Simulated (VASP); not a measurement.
# ZrS2 in VASP: single point with PBE+D3(BJ)

Aim: the single point of ZrS2 with PBE+D3(BJ).

Program: VASP 6.6.1. These are calculated values, not measurements. Logs are shortened: lines on timing, memory, paths and dates and some standing lists are left out, and cuts for length are marked.

## 1. The cell of the first run

The cell holds a slab with vacuum, 6 atoms: a = 3.541 Å, b = 3.541 Å, c = 45.206 Å, α = 90.00°, β = 90.00°, γ = 120.00°.

## 2. Single point, PBE+D3(BJ)

Input file INCAR:

```
ALGO = Normal ; DIPOL = 0.5 0.5 0.500
EDIFF = 1E-6 ; ENCUT = 400
GGA = PE ; GGA_COMPAT = F
IDIPOL = 3 ; ISIF = 2
ISMEAR = 0 ; IVDW = 12
LASPH = T ; LCHARG = F
LDIPOL = T ; LREAL = F
LWAVE = F ; NBANDS = 33
NELM = 120 ; NELMDL = -8
PREC = Accurate ; SIGMA = 0.02
```

Input file KPOINTS:

```
k-points
0
Gamma
  9 9 1
```

Input file POSCAR:

```
ZrS2
1.0
    3.5414302876      0.0000000000      0.0000000000
   -1.7707151438      3.0669685948      0.0000000000
    0.0000000000      0.0000000000     45.2055913936
Zr S
2 4
Direct
    0.0000000000      0.0000000000      0.4344171510
    0.0000000000      0.0000000000      0.5655828490
    0.3333333333      0.6666666667      0.4691590414
    0.3333333333      0.6666666667      0.3995340909
    0.6666666667      0.3333333333      0.6004659091
    0.6666666667      0.3333333333      0.5308409586
```

Potentials or basis: VASP PAW PBE potentials, release 64 (Zr_sv, S).

The run is started by

```bash
$ cat potpaw_PBE.64/Zr_sv/POTCAR potpaw_PBE.64/S/POTCAR > POTCAR
$ mpirun -np 1 vasp_std > vasp.out
```

OUTCAR:

```text
EDIFF = 1E-6
   ENCUT = 400
   GGA = PE
   ISIF = 2
   ISMEAR = 0
   IVDW = 12
   LASPH = T
   LREAL = F
   NELM = 120
   NELMDL = -8
   PREC = Accurate
 IVDW          = 12

 ion  position               nearest neighbor table
   1  0.000  0.000  0.434-   3 2.58   3 2.58   3 2.58   4 2.58   4 2.58   4 2.58
   2  0.000  0.000  0.566-   6 2.58   6 2.58   6 2.58   5 2.58   5 2.58   5 2.58
   3  0.333  0.667  0.469-   1 2.58   1 2.58   1 2.58
   4  0.333  0.667  0.400-   1 2.58   1 2.58   1 2.58
   5  0.667  0.333  0.600-   2 2.58   2 2.58   2 2.58
   6  0.667  0.333  0.531-   2 2.58   2 2.58   2 2.58

  LATTYP: Found a hexagonal cell.
 ALAT       =     3.5414302876
 C/A-ratio  =    12.7647836389

  Lattice vectors:

 A1 = (   3.5414302876,   0.0000000000,   0.0000000000)
 A2 = (  -1.7707151438,   3.0669685948,   0.0000000000)
 A3 = (   0.0000000000,   0.0000000000,  45.2055913936)

Analysis of symmetry for initial positions (statically):
=====================================================================
 Subroutine PRICEL returns:
 Original cell was already a primitive cell.

 Routine SETGRP: Setting up the symmetry group for a
 hexagonal supercell.

 Subroutine GETGRP returns: Found 12 space group operations
 (whereof 12 operations were pure point group operations)
 out of a pool of 24 trial point group operations.

The static configuration has the point symmetry D_3d.

Analysis of symmetry for dynamics (positions and initial velocities):
=====================================================================
 Subroutine PRICEL returns:
 Original cell was already a primitive cell.

 Routine SETGRP: Setting up the symmetry group for a
 hexagonal supercell.

 Subroutine GETGRP returns: Found 12 space group operations
 (whereof 12 operations were pure point group operations)
 out of a pool of 24 trial point group operations.

The dynamic configuration has the point symmetry D_3d.

 Subroutine INISYM returns: Found 12 space group operations
 (whereof 12 operations are pure point group operations),
 and found     1 'primitive' translations

----------------------------------------------------------------------------------------

                                     Primitive cell

  volume of cell :     490.9985

  direct lattice vectors                    reciprocal lattice vectors
     3.541430288  0.000000000  0.000000000     0.282371787  0.163027427  0.000000000
    -1.770715144  3.066968595  0.000000000     0.000000000  0.326054855  0.000000000
     0.000000000  0.000000000 45.205591394     0.000000000  0.000000000  0.022121157

  length of vectors
     3.541430288  3.541430288 45.205591394     0.326054855  0.326054855  0.022121157

  position of ions in fractional coordinates (direct lattice)
     0.000000000  0.000000000  0.434417151
     0.000000000  0.000000000  0.565582849
     0.333333333  0.666666667  0.469159041
     0.333333333  0.666666667  0.399534091
     0.666666667  0.333333333  0.600465909
     0.666666667  0.333333333  0.530840959

  ion indices of the primitive-cell ions
   primitive index   ion index
                 1           1
                 2           2
                 3           3
                 4           4
                 5           5
                 6           6

----------------------------------------------------------------------------------------

 KPOINTS: k-points

Automatic generation of k-mesh.
 Grid dimensions read from file:
 generate k-points for:    9    9    1

 Generating k-lattice:

  Cartesian coordinates                     Fractional coordinates (reciprocal lattice)
     0.031374643  0.018114159  0.000000000     0.111111111 -0.000000000  0.000000000
     0.000000000  0.036228317  0.000000000     0.000000000  0.111111111  0.000000000
     0.000000000  0.000000000  0.022121157     0.000000000  0.000000000  1.000000000

  Length of vectors
     0.036228317  0.036228317  0.022121157

  Shift w.r.t. Gamma in fractional coordinates (k-lattice)
     0.000000000  0.000000000  0.000000000

 Subroutine IBZKPT returns following result:
 ===========================================

 Found     12 irreducible k-points:

 Following reciprocal coordinates:
            Coordinates               Weight
  0.000000  0.000000  0.000000      1.000000
  0.111111 -0.000000  0.000000      6.000000
  0.222222 -0.000000  0.000000      6.000000
  0.333333  0.000000  0.000000      6.000000
  0.444444 -0.000000  0.000000      6.000000
  0.111111  0.111111  0.000000      6.000000
  0.222222  0.111111  0.000000     12.000000
  0.333333  0.111111  0.000000     12.000000
  0.444444  0.111111  0.000000      6.000000
  0.222222  0.222222  0.000000      6.000000
  0.333333  0.222222  0.000000     12.000000
  0.333333  0.333333  0.000000      2.000000
   k-points           NKPTS =     12   k-points in BZ     NKDIM =     12   number of bands    NBANDS=     33
   number of dos      NEDOS =    301   number of ions     NIONS =      6
   total plane-waves  NPLWV = 172800
   dimension x,y,z NGX =    24 NGY =   24 NGZ =  300
   dimension x,y,z NGXF=    48 NGYF=   48 NGZF=  600
   ions per type =               2   4
   NGX,Y,Z   is equivalent  to a cutoff of  11.27, 11.27, 11.03 a.u.
   NGXF,Y,Z  is equivalent  to a cutoff of  22.53, 22.53, 22.07 a.u.
 SYSTEM =  unknown system
   PREC   = accura    normal or accurate (medium, high low for compatibility)
   ISTART =      0    job   : 0-new  1-cont  2-samecut
   ICHARG =      2    charge: 1-file 2-atom 10-const
   ISPIN  =      1    spin polarized calculation?
   LNONCOLLINEAR =      F non collinear calculations
   LSORBIT =      F    spin-orbit coupling
   LASPH  =      T    aspherical Exc in radial PAW
   ENCUT  =  400.0 eV  29.40 Ry    5.42 a.u.   5.78  5.78 73.72*2*pi/ulx,y,z
   NELM   =    120;   NELMIN=  2; NELMDL= -8     # of ELM steps
   EDIFF  = 0.1E-05   stopping-criterion for ELM
   LREAL  =      F    real-space projection
   EDIFFG = 0.1E-04   stopping-criterion for IOM
   NSW    =      0    number of steps for IOM
   IBRION =     -1    ionic relax: 0-MD 1-quasi-New 2-CG
   NFREE  =      0    steps in history (QN), initial steepest desc. (CG)
   ISIF   =      2    stress and relaxation
   ISYM   =      2    0-nonsym 1-usesym 2-fastsym
   POTIM  = 0.5000    time-step for ionic-motion
   TEBEG  =    0.0;   TEEND  =   0.0 temperature during run
   PSTRESS=    0.0 pullay stress
   NELECT =      48.0000    total number of electrons
   NUPDOWN=      -1.0000    fix difference up-down
   EMIN   =  10.00;   EMAX   =-10.00  energy-range for DOS
   EFERMI =   0.00;   METHOD = LEGACY
   ISMEAR =     0;   SIGMA  =   0.02  broadening in eV -4-tet -1-fermi 0-gaus
   EFERMI_NEDOS =   21; number of points for ismear=-14 and -15
   IALGO  =     38    algorithm
   IMIX   =      4    mixing-type and parameters
     AMIX     =   0.40;   BMIX     =  1.00
     AMIX_MAG =   1.60;   BMIX_MAG =  1.00
  volume/ion in A,a.u.               =      81.83       552.24
  Fermi-wavevector in a.u.,A,eV,Ry     =   0.754157  1.425150  7.738354  0.568753
  Thomas-Fermi vector in A             =   1.851761
   LORBIT       =      0    0 simple, 1 ext, 2 COOP (PROOUT), +10 PAW based schemes
   GGA     = PE    functional components
   LHFCALC =     F    Hartree Fock is set to
   AEXX    =    0.0000 exact exchange contribution
   IVDW    =    12    specifies the selected vdW correction
   LEPSILON=     F    determine dielectric tensor
   LRPA    =     F    only Hartree local field effects (RPA)
 non-spin polarized calculation
 Gauss-broadening in eV      SIGMA  =   0.02
  energy-cutoff  :      400.00
  volume of cell :      491.00
 maximum number of plane-waves:      8952
 NGX is ok and might be reduce to    24
   NGX = 11   NGY = 11   NGZ =147

 number of electron      47.9999986 magnetization

 dipolmoment           0.000000      0.000000     -0.000000 electrons x Angstroem

 Free energy of the ion-electron system (eV)
  ---------------------------------------------------
  ext. energy  EPLUGINS =         0.00000000
  ---------------------------------------------------
  free energy    TOTEN  =       -41.67774032 eV

  energy without entropy =      -41.67774032  energy(sigma->0) =      -41.67774032

 E-fermi :  -3.2761     XC(G=0):  -2.8578

 val. band max:       -3.4527237861   @ k =   0.1111  -0.0000   0.0000
 cond. band min:      -2.7980180049   @ k =   0.3333   0.0000   0.0000
 fundamental gap:      0.6547057812
 Fermi energy:        -3.2761035244

 k-point     1 :       0.0000    0.0000    0.0000
  band No.  band energies     occupation
      1     -52.2395      2.00000
      2     -52.2395      2.00000
      3     -30.2699      2.00000
      4     -30.2694      2.00000
      5     -30.1647      2.00000
      6     -30.1647      2.00000
[... 25 lines left out ...]
     32       0.1617      0.00000
     33       0.2292      0.00000

 k-point     2 :       0.1111   -0.0000    0.0000
  band No.  band energies     occupation
      1     -52.2360      2.00000
      2     -52.2360      2.00000
      3     -30.2605      2.00000
      4     -30.2601      2.00000
      5     -30.2070      2.00000
      6     -30.2070      2.00000
[... 25 lines left out ...]
     32       0.3076      0.00000
     33       0.3531      0.00000

 k-point     3 :       0.2222   -0.0000    0.0000
  band No.  band energies     occupation
      1     -52.2273      2.00000
      2     -52.2273      2.00000
      3     -30.3124      2.00000
      4     -30.3123      2.00000
      5     -30.2367      2.00000
      6     -30.2364      2.00000
[... 25 lines left out ...]
     32       0.7602      0.00000
     33       0.9174      0.00000

 k-point     4 :       0.3333    0.0000    0.0000
  band No.  band energies     occupation
      1     -52.2173      2.00000
      2     -52.2173      2.00000
      3     -30.4293      2.00000
      4     -30.4292      2.00000
      5     -30.2229      2.00000
      6     -30.2229      2.00000
[... 25 lines left out ...]
     32       1.0973      0.00000
     33       1.4563      0.00000

 k-point     5 :       0.4444   -0.0000    0.0000
  band No.  band energies     occupation
      1     -52.2107      2.00000
      2     -52.2107      2.00000
      3     -30.5040      2.00000
      4     -30.5039      2.00000
      5     -30.2398      2.00000
      6     -30.2398      2.00000
[... 25 lines left out ...]
     32       1.3256      0.00000
     33       1.7204      0.00000

 k-point     6 :       0.1111    0.1111    0.0000
  band No.  band energies     occupation
      1     -52.2299      2.00000
      2     -52.2299      2.00000
      3     -30.2771      2.00000
      4     -30.2771      2.00000
      5     -30.2439      2.00000
      6     -30.2436      2.00000
[... 25 lines left out ...]
     32       0.5962      0.00000
     33       0.8789      0.00000

 k-point     7 :       0.2222    0.1111    0.0000
  band No.  band energies     occupation
      1     -52.2205      2.00000
      2     -52.2205      2.00000
      3     -30.3796      2.00000
      4     -30.3795      2.00000
      5     -30.2268      2.00000
      6     -30.2267      2.00000
[... 25 lines left out ...]
     32       0.8694      0.00000
     33       1.5030      0.00000

 k-point     8 :       0.3333    0.1111    0.0000
  band No.  band energies     occupation
      1     -52.2123      2.00000
      2     -52.2123      2.00000
      3     -30.4673      2.00000
      4     -30.4673      2.00000
      5     -30.2561      2.00000
      6     -30.2561      2.00000
[... 25 lines left out ...]
     32       1.2054      0.00000
     33       1.7361      0.00000

 k-point     9 :       0.4444    0.1111    0.0000
  band No.  band energies     occupation
      1     -52.2090      2.00000
      2     -52.2090      2.00000
      3     -30.5015      2.00000
      4     -30.5014      2.00000
      5     -30.2678      2.00000
      6     -30.2677      2.00000
[... 25 lines left out ...]
     32       1.4563      0.00000
     33       1.6157      0.00000

 k-point    10 :       0.2222    0.2222    0.0000
  band No.  band energies     occupation
      1     -52.2129      2.00000
      2     -52.2129      2.00000
      3     -30.4364      2.00000
      4     -30.4364      2.00000
      5     -30.2795      2.00000
      6     -30.2795      2.00000
[... 25 lines left out ...]
     32       1.1335      0.00000
     33       1.8694      0.00000

 k-point    11 :       0.3333    0.2222    0.0000
  band No.  band energies     occupation
      1     -52.2079      2.00000
      2     -52.2079      2.00000
      3     -30.4642      2.00000
      4     -30.4641      2.00000
      5     -30.3229      2.00000
      6     -30.3229      2.00000
[... 25 lines left out ...]
     32       1.5653      0.00000
     33       1.8143      0.00000

 k-point    12 :       0.3333    0.3333    0.0000
  band No.  band energies     occupation
      1     -52.2061      2.00000
      2     -52.2061      2.00000
      3     -30.4364      2.00000
      4     -30.4364      2.00000
      5     -30.3760      2.00000
      6     -30.3760      2.00000
[... 25 lines left out ...]
     32       1.6662      0.00000
     33       2.1290      0.00000

------------------------ aborting loop because EDIFF is reached ----------------------------------------

 vacuum level on the upper side and lower side of the slab       (xc-potential included)        -0.133        -0.133

 Edisp (eV)   -1.85209

 E8    (eV) :    -0.8115

  FORCE on cell =-STRESS in cart. coord.  units (eV):
  Direction    XX          YY          ZZ          XY          YZ          ZX
  --------------------------------------------------------------------------------------
  -------------------------------------------------------------------------------------
  Total      -0.29688    -0.29688    -0.05535     0.00000    -0.00000    -0.00000
  in kB      -0.96876    -0.96876    -0.18062     0.00000    -0.00000    -0.00000
  external pressure =       -0.71 kB  Pullay stress =        0.00 kB

 VOLUME and BASIS-vectors are now :
 -----------------------------------------------------------------------------
  energy-cutoff  :      400.00
  volume of cell :      491.00
      direct lattice vectors                 reciprocal lattice vectors
     3.541430288  0.000000000  0.000000000     0.282371787  0.163027427  0.000000000
    -1.770715144  3.066968595  0.000000000     0.000000000  0.326054855  0.000000000
     0.000000000  0.000000000 45.205591394     0.000000000  0.000000000  0.022121157

 POSITION                                       TOTAL-FORCE (eV/Angst)
 -----------------------------------------------------------------------------------
      0.00000      0.00000     19.63808        -0.000000     -0.000000      0.000899
      0.00000      0.00000     25.56751         0.000000     -0.000000     -0.000899
     -0.00000      2.04465     21.20861        -0.000000      0.000000     -0.002951
     -0.00000      2.04465     18.06117        -0.000000      0.000000     -0.002944
      1.77072      1.02232     27.14442         0.000000     -0.000000      0.002944
      1.77072      1.02232     23.99698         0.000000     -0.000000      0.002951
 -----------------------------------------------------------------------------------
    total drift:                               -0.000000      0.000000      0.000000

  FREE ENERGIE OF THE ION-ELECTRON SYSTEM (eV)
  ---------------------------------------------------
  free  energy   TOTEN  =       -43.5298346297 eV

  energy  without entropy=      -43.5298346297  energy(sigma->0) =      -43.52983463

 vacuum level on the upper side and lower side of the slab         2.983         2.983
```

Run time: 3.9 min. Hardware: 1 thread of Intel Xeon 8259CL, shared host; peak memory 0.48 GiB.

What came out:

```yaml
Free_energy: -43.5298 eV
Band_gap_on_the_k_mesh: 0.65 eV (least direct gap 0.96 eV)
Dispersion_energy_per_atom: -0.309 eV
```

Forces on the atoms (eV/Å):
```
Zr   0.000  0.000  0.001
Zr   0.000  0.000 -0.001
S    0.000  0.000 -0.003
S    0.000  0.000 -0.003
S    0.000  0.000  0.003
S    0.000  0.000  0.003
```

Levels at points of the mesh, in eV from the valence-band top:
```tsv
k point	band 22	band 23	band 24	band 25	band 26	band 27
(0.00, 0.00, 0.00)	-0.89	-0.89	-0.03	1.99	2.41	3.41
```

Caveat: semilocal functionals underestimate gaps, and a narrow one can read as zero.
